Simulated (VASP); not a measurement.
# Ba16H (a cell with a defect) in VASP: single point with PBE+D3(BJ)

Aim: the single point of Ba16H (a cell with a defect) with PBE+D3(BJ).

Everything below comes from runs of VASP 6.6.1. Logs are shortened: lines on timing, memory, paths and dates and some standing lists are left out, and cuts for length are marked.

### Step 1. The cell of the first run

The cell holds a defect, 17 atoms: a = 10.040 Å, b = 10.040 Å, c = 10.040 Å, α = 90.00°, β = 90.00°, γ = 90.00°.

### Step 2. Single point, PBE+D3(BJ)

INCAR

```
  PREC = Accurate
  ENCUT = 520
  EDIFF = 1E-6
  ISMEAR = -1
  SIGMA = 0.05
  LREAL = Auto
  LASPH = T
  NELM = 80
  ALGO = Normal
  ISIF = 2
  LWAVE = F
  LCHARG = T
  GGA = PE
  IVDW = 12
  LELF = T
  LVHAR = T
  NBANDS = 94
```

KPOINTS

```
Automatic mesh
0
Gamma
  2 2 2
```

POSCAR

```
Ba16H
1.0
   10.0400000000      0.0000000000      0.0000000000
    0.0000000000     10.0400000000      0.0000000000
    0.0000000000      0.0000000000     10.0400000000
Ba H
16 1
Direct
    0.0041192231      0.0001401394      0.0065032869
    0.4931454183      0.0001392430     -0.0066035857
   -0.0004713147      0.5001444223      0.0190974104
    0.0041234064      0.0001411355      0.4924668327
    0.2507446215      0.2697059761      0.2494609562
    0.5114938247      0.5001390438     -0.0077784861
    0.4931567729      0.0001393426      0.5055751992
    0.7386451195      0.2428985060      0.2494811753
   -0.0004551793      0.5001445219      0.4797826693
    0.2507482072      0.7305938247      0.2494609562
    0.2460291833      0.2571315737      0.7494737052
    0.5114862550      0.5001393426      0.5067375498
    0.7386430279      0.7573804781      0.2494815737
    0.7570779880      0.2441415339      0.7494803785
    0.2460304781      0.7431444223      0.7494747012
    0.7570806773      0.7561337649      0.7494802789
    0.1252635458      0.5001586653      0.2494067729
```

Potentials or basis: VASP PAW PBE potentials, release 64 (Ba_sv, H).

Started as:

```bash
$ cat potpaw_PBE.64/Ba_sv/POTCAR potpaw_PBE.64/H/POTCAR > POTCAR
$ mpirun -np 1 vasp_std > vasp.out
```

OUTCAR:

```text
PREC = Accurate
   ENCUT = 520
   EDIFF = 1E-6
   ISMEAR = -1
   LREAL = Auto
   LASPH = T
   NELM = 80
   ISIF = 2
   GGA = PE
   IVDW = 12
 IVDW          = 12

 ion  position               nearest neighbor table
   1  0.004  0.000  0.007-  14 4.34  16 4.34   8 4.36  13 4.36  11 4.38  15 4.38  10 4.41   5 4.41

   2  0.493  0.000  0.993-  13 4.32   8 4.32  11 4.34  15 4.34  14 4.36  16 4.36  10 4.46   5 4.46

   3  1.000  0.500  0.019-  17 2.63   5 4.13  10 4.13  13 4.35   8 4.35  15 4.41  11 4.41  16 4.46
                            14 4.46   9 4.63
   4  0.004  0.000  0.492-  14 4.34  16 4.34   8 4.36  13 4.36  11 4.38  15 4.38  10 4.41   5 4.41

   5  0.251  0.270  0.249-  17 2.63   9 4.13   3 4.13   6 4.34  12 4.34   1 4.41   4 4.41   2 4.46
                             7 4.46  10 4.63
   6  0.511  0.500  0.992-  13 4.31   8 4.31  16 4.32  14 4.32   5 4.34  10 4.34  15 4.36  11 4.36

   7  0.493  0.000  0.506-  13 4.32   8 4.32  11 4.34  15 4.34  14 4.36  16 4.36  10 4.46   5 4.46

   8  0.739  0.243  0.249-   6 4.31  12 4.31   7 4.32   2 4.32   9 4.34   3 4.35   1 4.36   4 4.36

   9  1.000  0.500  0.480-  17 2.63   5 4.13  10 4.13  13 4.34   8 4.34  15 4.41  11 4.41  16 4.46
                            14 4.46   3 4.63
  10  0.251  0.731  0.249-  17 2.63   9 4.13   3 4.13   6 4.34  12 4.34   1 4.41   4 4.41   2 4.46
                             7 4.46   5 4.63
  11  0.246  0.257  0.749-   7 4.34   2 4.34  12 4.36   6 4.36   4 4.38   1 4.38   3 4.41   9 4.41

  12  0.511  0.500  0.507-  13 4.31   8 4.31  16 4.32  14 4.32   5 4.34  10 4.34  15 4.36  11 4.36

  13  0.739  0.757  0.249-   6 4.31  12 4.31   7 4.32   2 4.32   9 4.34   3 4.35   1 4.36   4 4.36

  14  0.757  0.244  0.749-   6 4.32  12 4.32   4 4.34   1 4.34   7 4.36   2 4.36   3 4.46   9 4.46

  15  0.246  0.743  0.749-   7 4.34   2 4.34  12 4.36   6 4.36   4 4.38   1 4.38   3 4.41   9 4.41

  16  0.757  0.756  0.749-   6 4.32  12 4.32   4 4.34   1 4.34   7 4.36   2 4.36   3 4.46   9 4.46

  17  0.125  0.500  0.249-  10 2.63   3 2.63   5 2.63   9 2.63

  LATTYP: Found a simple cubic cell.
 ALAT       =    10.0400000000

  Lattice vectors:

 A1 = (  10.0400000000,   0.0000000000,   0.0000000000)
 A2 = (   0.0000000000,  10.0400000000,   0.0000000000)
 A3 = (   0.0000000000,   0.0000000000,  10.0400000000)

Analysis of symmetry for initial positions (statically):
=====================================================================
 Subroutine PRICEL returns:
 Original cell was already a primitive cell.

 Routine SETGRP: Setting up the symmetry group for a
 simple cubic supercell.

 Subroutine GETGRP returns: Found  1 space group operations
 (whereof  1 operations were pure point group operations)
 out of a pool of 48 trial point group operations.

The static configuration has the point symmetry C_1 .

Analysis of symmetry for dynamics (positions and initial velocities):
=====================================================================
 Subroutine PRICEL returns:
 Original cell was already a primitive cell.

 Routine SETGRP: Setting up the symmetry group for a
 simple cubic supercell.

 Subroutine GETGRP returns: Found  1 space group operations
 (whereof  1 operations were pure point group operations)
 out of a pool of 48 trial point group operations.

The dynamic configuration has the point symmetry C_1 .

 Subroutine INISYM returns: Found  1 space group operations
 (whereof  1 operations are pure point group operations),
 and found     1 'primitive' translations

----------------------------------------------------------------------------------------

                                     Primitive cell

  volume of cell :    1012.0481

  direct lattice vectors                    reciprocal lattice vectors
    10.040000000  0.000000000  0.000000000     0.099601594  0.000000000  0.000000000
     0.000000000 10.040000000  0.000000000     0.000000000  0.099601594  0.000000000
     0.000000000  0.000000000 10.040000000     0.000000000  0.000000000  0.099601594

  length of vectors
    10.040000000 10.040000000 10.040000000     0.099601594  0.099601594  0.099601594

  position of ions in fractional coordinates (direct lattice)
     0.004119223  0.000140139  0.006503287
     0.493145418  0.000139243  0.993396414
     0.999528685  0.500144422  0.019097410
     0.004123406  0.000141136  0.492466833
     0.250744621  0.269705976  0.249460956
     0.511493825  0.500139044  0.992221514
[... 9 lines left out ...]
     0.757080677  0.756133765  0.749480279
     0.125263546  0.500158665  0.249406773

  ion indices of the primitive-cell ions
   primitive index   ion index
                 1           1
                 2           2
                 3           3
                 4           4
                 5           5
                 6           6
[... 9 lines left out ...]
                16          16
                17          17

----------------------------------------------------------------------------------------

 KPOINTS: Automatic mesh

Automatic generation of k-mesh.
 Grid dimensions read from file:
 generate k-points for:    2    2    2

 Generating k-lattice:

  Cartesian coordinates                     Fractional coordinates (reciprocal lattice)
     0.049800797  0.000000000  0.000000000     0.500000000  0.000000000  0.000000000
     0.000000000  0.049800797  0.000000000     0.000000000  0.500000000  0.000000000
     0.000000000  0.000000000  0.049800797     0.000000000  0.000000000  0.500000000

  Length of vectors
     0.049800797  0.049800797  0.049800797

  Shift w.r.t. Gamma in fractional coordinates (k-lattice)
     0.000000000  0.000000000  0.000000000

 Subroutine IBZKPT returns following result:
 ===========================================

 Found      8 irreducible k-points:

 Following reciprocal coordinates:
            Coordinates               Weight
  0.000000  0.000000  0.000000      1.000000
  0.500000  0.000000  0.000000      1.000000
  0.000000  0.500000  0.000000      1.000000
  0.000000  0.000000  0.500000      1.000000
  0.500000  0.500000  0.000000      1.000000
  0.000000  0.500000  0.500000      1.000000
  0.500000  0.000000  0.500000      1.000000
  0.500000  0.500000  0.500000      1.000000
   k-points           NKPTS =      8   k-points in BZ     NKDIM =      8   number of bands    NBANDS=     94
   number of dos      NEDOS =    301   number of ions     NIONS =     17
   total plane-waves  NPLWV = 512000
   dimension x,y,z NGX =    80 NGY =   80 NGZ =   80
   dimension x,y,z NGXF=   160 NGYF=  160 NGZF=  160
   ions per type =              16   1
   NGX,Y,Z   is equivalent  to a cutoff of  13.25, 13.25, 13.25 a.u.
   NGXF,Y,Z  is equivalent  to a cutoff of  26.49, 26.49, 26.49 a.u.
 SYSTEM =  unknown system
   PREC   = accura    normal or accurate (medium, high low for compatibility)
   ISTART =      0    job   : 0-new  1-cont  2-samecut
   ICHARG =      2    charge: 1-file 2-atom 10-const
   ISPIN  =      1    spin polarized calculation?
   LNONCOLLINEAR =      F non collinear calculations
   LSORBIT =      F    spin-orbit coupling
   LASPH  =      T    aspherical Exc in radial PAW
   ENCUT  =  520.0 eV  38.22 Ry    6.18 a.u.  18.67 18.67 18.67*2*pi/ulx,y,z
   NELM   =     80;   NELMIN=  2; NELMDL= -5     # of ELM steps
   EDIFF  = 0.1E-05   stopping-criterion for ELM
   LREAL  =      T    real-space projection
   EDIFFG = 0.1E-04   stopping-criterion for IOM
   NSW    =      0    number of steps for IOM
   IBRION =     -1    ionic relax: 0-MD 1-quasi-New 2-CG
   NFREE  =      0    steps in history (QN), initial steepest desc. (CG)
   ISIF   =      2    stress and relaxation
   ISYM   =      2    0-nonsym 1-usesym 2-fastsym
   POTIM  = 0.5000    time-step for ionic-motion
   TEBEG  =    0.0;   TEEND  =   0.0 temperature during run
   PSTRESS=    0.0 pullay stress
   NELECT =     161.0000    total number of electrons
   NUPDOWN=      -1.0000    fix difference up-down
   EMIN   =  10.00;   EMAX   =-10.00  energy-range for DOS
   EFERMI =   0.00;   METHOD = LEGACY
   ISMEAR =    -1;   SIGMA  =   0.05  broadening in eV -4-tet -1-fermi 0-gaus
   EFERMI_NEDOS =   21; number of points for ismear=-14 and -15
   IALGO  =     38    algorithm
   IMIX   =      4    mixing-type and parameters
     AMIX     =   0.40;   BMIX     =  1.00
     AMIX_MAG =   1.60;   BMIX_MAG =  1.00
  volume/ion in A,a.u.               =      59.53       401.74
  Fermi-wavevector in a.u.,A,eV,Ry     =   0.887053  1.676288 10.705930  0.786864
  Thomas-Fermi vector in A             =   2.008301
   LORBIT       =      0    0 simple, 1 ext, 2 COOP (PROOUT), +10 PAW based schemes
   GGA     = PE    functional components
   LHFCALC =     F    Hartree Fock is set to
   AEXX    =    0.0000 exact exchange contribution
   IVDW    =    12    specifies the selected vdW correction
   LEPSILON=     F    determine dielectric tensor
   LRPA    =     F    only Hartree local field effects (RPA)
 non-spin polarized calculation
  energy-cutoff  :      520.00
  volume of cell :     1012.05
 maximum number of plane-waves:     27278
 NGX is ok and might be reduce to    80

 number of electron     160.9999992 magnetization

 Free energy of the ion-electron system (eV)
  ---------------------------------------------------
  ext. energy  EPLUGINS =         0.00000000
  ---------------------------------------------------
  free energy    TOTEN  =       -34.61005154 eV

  energy without entropy =      -34.50119581  energy(sigma->0) =      -34.55562367

 E-fermi :   1.7078     XC(G=0):  -7.4076

 val. band max:        1.6406109807   @ k =   0.5000   0.0000   0.5000
 cond. band min:       1.7246660193   @ k =   0.0000   0.0000   0.5000
 fundamental gap:      0.0840550385
 Fermi energy:         1.7078286080

 k-point     1 :       0.0000    0.0000    0.0000
  band No.  band energies     occupation
      1     -27.2679      2.00000
      2     -27.2440      2.00000
      3     -27.2439      2.00000
      4     -27.2423      2.00000
      5     -27.2359      2.00000
      6     -27.2299      2.00000
[... 749 lines left out ...]
     91       2.1347      0.00039
     92       2.1434      0.00033
 [bands above 92 left out]

------------------------ aborting loop because EDIFF is reached ----------------------------------------

 Edisp (eV)   -3.23599

 E8    (eV) :    -1.8514

  FORCE on cell =-STRESS in cart. coord.  units (eV):
  Direction    XX          YY          ZZ          XY          YZ          ZX
  --------------------------------------------------------------------------------------
  -------------------------------------------------------------------------------------
  Total      -1.69766    -2.82520    -2.82118     0.00101    -0.00080     0.00207
  in kB      -2.68758    -4.47259    -4.46622     0.00160    -0.00127     0.00328
  external pressure =       -3.88 kB  Pullay stress =        0.00 kB

 VOLUME and BASIS-vectors are now :
 -----------------------------------------------------------------------------
  energy-cutoff  :      520.00
  volume of cell :     1012.05
      direct lattice vectors                 reciprocal lattice vectors
    10.040000000  0.000000000  0.000000000     0.099601594  0.000000000  0.000000000
     0.000000000 10.040000000  0.000000000     0.000000000  0.099601594  0.000000000
     0.000000000  0.000000000 10.040000000     0.000000000  0.000000000  0.099601594

 POSITION                                       TOTAL-FORCE (eV/Angst)
 -----------------------------------------------------------------------------------
      0.04136      0.00141      0.06529         0.002511      0.000099      0.000987
      4.95118      0.00140      9.97370         0.001357     -0.000691      0.003175
     10.03527      5.02145      0.19174        -0.019434      0.000564     -0.034399
      0.04140      0.00142      4.94437         0.003088     -0.000178     -0.002741
      2.51748      2.70785      2.50459         0.017845     -0.034934     -0.000250
      5.13540      5.02140      9.96190        -0.000539     -0.000126     -0.000706
[... 9 lines left out ...]
      7.60109      7.59158      7.52478         0.000561     -0.001559      0.000491
      1.25765      5.02159      2.50404        -0.000434     -0.000200      0.000431
 -----------------------------------------------------------------------------------
    total drift:                               -0.002631     -0.000106      0.006743

  FREE ENERGIE OF THE ION-ELECTRON SYSTEM (eV)
  ---------------------------------------------------
  free  energy   TOTEN  =       -37.8460427042 eV

  energy  without entropy=      -37.7371869696  energy(sigma->0) =      -37.79161484
```

Wall time 23 min (1 thread of Oxide Virtual Turin-like, shared host); peak memory 1.2 GiB.

What came out:

```
Free energy                : -37.8460 eV
Pressure                   : -0.4 GPa
Largest force              : 0.040 eV/Å
Band gap on the k mesh     : zero (an odd number of electrons rules out a gap without spin polarisation)
Dispersion energy per atom : -0.190 eV
```

Forces in eV/Å, atoms in the order of the input:
```
Ba   0.003  0.000  0.001
Ba   0.001 -0.001  0.003
Ba  -0.019  0.001 -0.034
Ba   0.003  0.000 -0.003
Ba   0.018 -0.035  0.000
Ba  -0.001  0.000 -0.001
Ba   0.000  0.000 -0.001
Ba   0.000  0.000  0.000
Ba  -0.019  0.000  0.036
Ba   0.018  0.035 -0.001
Ba  -0.003  0.002  0.000
Ba   0.000  0.000 -0.001
Ba   0.000  0.000  0.000
Ba   0.001  0.001  0.000
Ba  -0.003 -0.001  0.000
Ba   0.001 -0.002  0.000
H    0.000  0.000  0.000
```

Caveat: spin-orbit coupling is left out, which moves the levels of the heavy elements.

The gap in the log of VASP goes by the Fermi energy; the results here count the filled bands.